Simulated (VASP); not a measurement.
# Sn (Fd-3m) in VASP: single point with r2SCAN

Aim: the single point of Sn with r2SCAN.

Everything below comes from runs of VASP 6.6.1. Logs are shortened: lines on timing, memory, paths and dates and some standing lists are left out, and cuts for length are marked.

**1. The cell of the first run**

It takes space group Fd-3m (No. 227, cubic). Conventional cell: a = 6.566 Å, b = 6.566 Å, c = 6.566 Å, α = 90.00°, β = 90.00°, γ = 90.00°. Within 3.7 Å of Sn (site symmetry -43m) lie 4 Sn at 2.84 Å.

This isn't the form of Sn at room conditions, which is tetragonal (white tin).

**2. Single point, r2SCAN**

File POSCAR:

```
Sn
1.0
    0.0000000000      3.2832119890      3.2832119890
    3.2832119890      0.0000000000      3.2832119890
    3.2832119890      3.2832119890      0.0000000000
Sn
2
Direct
    0.0000000000      0.0000000000      0.0000000000
    0.2500000000      0.2500000000      0.2500000000
```

File INCAR.step1:

```
SYSTEM = Sn
PREC = Accurate
ENCUT = 550
ISMEAR = 0
SIGMA = 0.1
LREAL = .FALSE.
LASPH = .TRUE.
NELM = 120
NBANDS = 21
GGA = PE
ALGO = Normal
EDIFF = 1E-5
LWAVE = .TRUE.
LCHARG = .FALSE.
GGA_COMPAT = .FALSE.
```

File INCAR.step2:

```
SYSTEM = Sn
PREC = Accurate
ENCUT = 550
EDIFF = 1E-6
ISMEAR = 0
SIGMA = 0.1
LREAL = .FALSE.
LASPH = .TRUE.
NELM = 120
ALGO = Normal
ISIF = 2
LWAVE = .FALSE.
LCHARG = .FALSE.
METAGGA = R2SCAN
LMIXTAU = .TRUE.
NBANDS = 21
ISTART = 1
GGA_COMPAT = .FALSE.
```

File KPOINTS:

```
Automatic mesh
0
G
  12 12 12
  0 0 0
```

Potentials or basis: VASP PAW PBE potentials, release 64 (Sn_d).

Run with:

```bash
$ cat potpaw_PBE.64/Sn_d/POTCAR > POTCAR
$ cp INCAR.step1 INCAR
$ mpirun -np 1 vasp_std > vasp.out
$ cp INCAR.step2 INCAR
$ mpirun -np 1 vasp_std > vasp.out
```

OUTCAR:

```text
SYSTEM = Sn
   PREC = Accurate
   ENCUT = 550
   EDIFF = 1E-6
   ISMEAR = 0
   LREAL = .FALSE.
   LASPH = .TRUE.
   NELM = 120
   ISIF = 2
   METAGGA = R2SCAN
   ISTART = 1

 ion  position               nearest neighbor table
   1  0.000  0.000  0.000-   2 2.84   2 2.84   2 2.84   2 2.84
   2  0.250  0.250  0.250-   1 2.84   1 2.84   1 2.84   1 2.84

  LATTYP: Found a face centered cubic cell.
 ALAT       =     6.5664239780

  Lattice vectors:

 A1 = (   0.0000000000,   3.2832119890,   3.2832119890)
 A2 = (   3.2832119890,   0.0000000000,   3.2832119890)
 A3 = (   3.2832119890,   3.2832119890,   0.0000000000)

Analysis of symmetry for initial positions (statically):
=====================================================================
 Subroutine PRICEL returns:
 Original cell was already a primitive cell.

 Routine SETGRP: Setting up the symmetry group for a
 face centered cubic supercell.

 Subroutine GETGRP returns: Found 48 space group operations
 (whereof 24 operations were pure point group operations)
 out of a pool of 48 trial point group operations.

The static configuration has the point symmetry T_d .
 The point group associated with its full space group is O_h .

Analysis of symmetry for dynamics (positions and initial velocities):
=====================================================================
 Subroutine PRICEL returns:
 Original cell was already a primitive cell.

 Routine SETGRP: Setting up the symmetry group for a
 face centered cubic supercell.

 Subroutine GETGRP returns: Found 48 space group operations
 (whereof 24 operations were pure point group operations)
 out of a pool of 48 trial point group operations.

The dynamic configuration has the point symmetry T_d .
 The point group associated with its full space group is O_h .

 Subroutine INISYM returns: Found 48 space group operations
 (whereof 24 operations are pure point group operations),
 and found     1 'primitive' translations

----------------------------------------------------------------------------------------

                                     Primitive cell

  volume of cell :      70.7826

  direct lattice vectors                    reciprocal lattice vectors
     0.000000000  3.283211989  3.283211989    -0.152289892  0.152289892  0.152289892
     3.283211989  0.000000000  3.283211989     0.152289892 -0.152289892  0.152289892
[... 80 lines left out ...]
   LNONCOLLINEAR =      F non collinear calculations
   LSORBIT =      F    spin-orbit coupling
   LASPH  =      T    aspherical Exc in radial PAW
   ENCUT  =  550.0 eV  40.42 Ry    6.36 a.u.   8.88  8.88  8.88*2*pi/ulx,y,z
   NELM   =    120;   NELMIN=  2; NELMDL=  0     # of ELM steps
   EDIFF  = 0.1E-05   stopping-criterion for ELM
   LREAL  =      F    real-space projection
   EDIFFG = 0.1E-04   stopping-criterion for IOM
   NSW    =      0    number of steps for IOM
   IBRION =     -1    ionic relax: 0-MD 1-quasi-New 2-CG
   NFREE  =      0    steps in history (QN), initial steepest desc. (CG)
   ISIF   =      2    stress and relaxation
   ISYM   =      2    0-nonsym 1-usesym 2-fastsym
   POTIM  = 0.5000    time-step for ionic-motion
   TEBEG  =    0.0;   TEEND  =   0.0 temperature during run
   PSTRESS=    0.0 pullay stress
   NELECT =      28.0000    total number of electrons
   NUPDOWN=      -1.0000    fix difference up-down
   EMIN   =  10.00;   EMAX   =-10.00  energy-range for DOS
   EFERMI =   0.00;   METHOD = LEGACY
   ISMEAR =     0;   SIGMA  =   0.10  broadening in eV -4-tet -1-fermi 0-gaus
   EFERMI_NEDOS =   21; number of points for ismear=-14 and -15
   IALGO  =     38    algorithm
   IMIX   =      4    mixing-type and parameters
     AMIX     =   0.40;   BMIX     =  1.00
     AMIX_MAG =   1.60;   BMIX_MAG =  1.00
  volume/ion in A,a.u.               =      35.39       238.83
  Fermi-wavevector in a.u.,A,eV,Ry     =   1.201762  2.271001 19.649979  1.444233
  Thomas-Fermi vector in A             =   2.337562
   LORBIT       =      0    0 simple, 1 ext, 2 COOP (PROOUT), +10 PAW based schemes
   METAGGA = R2SCAN    functional components
   LHFCALC =     F    Hartree Fock is set to
   AEXX    =    0.0000 exact exchange contribution
   IVDW    =     0    specifies the selected vdW correction
   LEPSILON=     F    determine dielectric tensor
   LRPA    =     F    only Hartree local field effects (RPA)
 non-spin polarized calculation
 Gauss-broadening in eV      SIGMA  =   0.10
  energy-cutoff  :      550.00
  volume of cell :       70.78
 maximum number of plane-waves:      2120
   NGX = 17   NGY = 17   NGZ = 17

 number of electron      27.9999984 magnetization

 Free energy of the ion-electron system (eV)
  ---------------------------------------------------
  ext. energy  EPLUGINS =         0.00000000
  ---------------------------------------------------
  free energy    TOTEN  =       -49.49613384 eV

  energy without entropy =      -49.49573820  energy(sigma->0) =      -49.49593602

 E-fermi :   5.2084     XC(G=0):  -9.4258

 val. band max:        5.0726793697   @ k =   0.0833   0.0000   0.0000
 cond. band min:       5.2131021924   @ k =   0.0000   0.0000   0.0000
 fundamental gap:      0.1404228227
 Fermi energy:         5.2083860889

 k-point     1 :       0.0000    0.0000    0.0000
  band No.  band energies     occupation
      1     -17.1274      2.00000
      2     -17.1274      2.00000
      3     -17.1274      2.00000
      4     -17.0655      2.00000
      5     -17.0655      2.00000
      6     -16.7705      2.00000
[... 565 lines left out ...]
     20      13.3439      0.00000
     21      13.6274      0.00000

 [... further k-points ...]

------------------------ aborting loop because EDIFF is reached ----------------------------------------

  FORCE on cell =-STRESS in cart. coord.  units (eV):
  Direction    XX          YY          ZZ          XY          YZ          ZX
  --------------------------------------------------------------------------------------
  -------------------------------------------------------------------------------------
  Total       -0.0190591     -0.0190591     -0.0190591     -0.0000000      0.0000000     -0.0000000
  in kB       -0.4314050     -0.4314050     -0.4314050     -0.0000000      0.0000000     -0.0000000
  external PRESSURE =      -0.4314050 kB  Pullay stress =       0.0000000 kB

 VOLUME and BASIS-vectors are now :
 -----------------------------------------------------------------------------
  energy-cutoff  :      550.00
  volume of cell :       70.78
      direct lattice vectors                 reciprocal lattice vectors
     0.000000000  3.283211989  3.283211989    -0.152289892  0.152289892  0.152289892
     3.283211989  0.000000000  3.283211989     0.152289892 -0.152289892  0.152289892
     3.283211989  3.283211989  0.000000000     0.152289892  0.152289892 -0.152289892

 POSITION                                       TOTAL-FORCE (eV/Angst)
 -----------------------------------------------------------------------------------
      0.00000      0.00000      0.00000        -0.000000      0.000000      0.000000
      1.64161      1.64161      1.64161         0.000000     -0.000000     -0.000000
 -----------------------------------------------------------------------------------
    total drift:                                0.000000      0.000000      0.000000

  FREE ENERGIE OF THE ION-ELECTRON SYSTEM (eV)
  ---------------------------------------------------
  free  energy   TOTEN  =       -49.4961338377 eV

  energy  without entropy=      -49.4957382049  energy(sigma->0) =      -49.49593602
```

It took 5.7 min on 1 thread of Intel Xeon 8481C, shared host; peak memory 0.27 GiB.

Results:

* Free energy: -49.4961 eV
* Pressure: 0.0 GPa
* Band gap on the k mesh: zero (filled and empty bands touch)

Caveat: the PAW data sets were made with another functional, which shifts forces and pressure a little; spin-orbit coupling is left out, which moves the levels of the heavy elements.

The gap in the log of VASP goes by the Fermi energy; the results here count the filled bands.